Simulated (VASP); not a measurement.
Wanted: the native input for a VASP 6.6.1 run.

```
Task                   : single point
Functional             : PBE
Dispersion             : D3(BJ)
Potentials or basis    : VASP PAW PBE potentials, release 64 (W_sv, Te)
Cutoff                 : 400 eV
k mesh                 : 9 × 9 × 1
Occupations            : gaussian, width 0.02 eV
Spin                   : no spin polarisation
Dipole correction      : yes
Further INCAR settings : ALGO = Normal; EDIFF = 1e-06; NBANDS = 20; NELMDL = -8
```

The structure of Te2W lies in POSCAR:

```
Te2W
1.0
    3.6270000000      0.0000000000      0.0000000000
   -1.8135000000      3.1410741395      0.0000000000
    0.0000000000      0.0000000000     32.0000000000
W Te
1 2
Direct
    0.0000000000      0.0000000000      0.5000000000
    0.3333333333      0.6666666667      0.5557656250
    0.3333333333      0.6666666667      0.4442343750
```

One way to write it, as run:

INCAR

```
  ALGO = Normal
  DIPOL = 0.5 0.5 0.500
  EDIFF = 1E-6
  ENCUT = 400
  GGA = PE
  GGA_COMPAT = F
  IDIPOL = 3
  ISIF = 2
  ISMEAR = 0
  IVDW = 12
  LASPH = T
  LCHARG = F
  LDIPOL = T
  LREAL = F
  LWAVE = F
  NBANDS = 20
  NELM = 120
  NELMDL = -8
  PREC = Accurate
  SIGMA = 0.02
```

KPOINTS

```
k-points
0
Gamma
  9 9 1
```

Potentials or basis: VASP PAW PBE potentials, release 64 (W_sv, Te).

Command:

```console
$ cat potpaw_PBE.64/W_sv/POTCAR potpaw_PBE.64/Te/POTCAR > POTCAR
$ mpirun -np 1 vasp_std > vasp.out
```

Results of the run:

The largest force is 0.065 eV/Å, the band gap on the k mesh is 0.87 eV and the dispersion energy per atom is -0.367 eV.

Caveat: spin-orbit coupling is left out, which moves the levels of the heavy elements.

Run time: 100 s on 1 thread of Intel Xeon 8481C (shared host), peak memory 0.35 GiB.
